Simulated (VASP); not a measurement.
HfS2, 6 atoms in the cell. The cell holds a slab with vacuum, 6 atoms: a = 3.513 Å, b = 3.513 Å, c = 23.780 Å, α = 90.00°, β = 90.00°, γ = 120.00°. 

```yaml
Program: VASP 6.6.1
Task: single point
Functional: PBE
Dispersion: D3(BJ)
Potentials_or_basis: VASP PAW PBE potentials, release 64 (Hf_pv, S)
Cutoff: 400 eV
k_mesh: 9 × 9 × 1
Occupations: gaussian, width 0.05 eV
Spin: no spin polarisation
Dipole_correction: yes
Further_INCAR_settings: ALGO = Normal; EDIFF = 1e-06; NBANDS = 31; NELMDL = -8
```

Potentials or basis: VASP PAW PBE potentials, release 64 (Hf_pv, S).

Run with:

```bash
$ cat potpaw_PBE.64/Hf_pv/POTCAR potpaw_PBE.64/S/POTCAR > POTCAR
$ mpirun -np 1 vasp_std > vasp.out
```

Hardware: 1 thread of Intel Xeon 8481C, on a shared host.

Estimate the wall time of this run.

It took 2.7 min on 1 thread of Intel Xeon 8481C, with other jobs on the host, peak memory 0.3 GiB. Counts: scf iterations 26, k points 12.
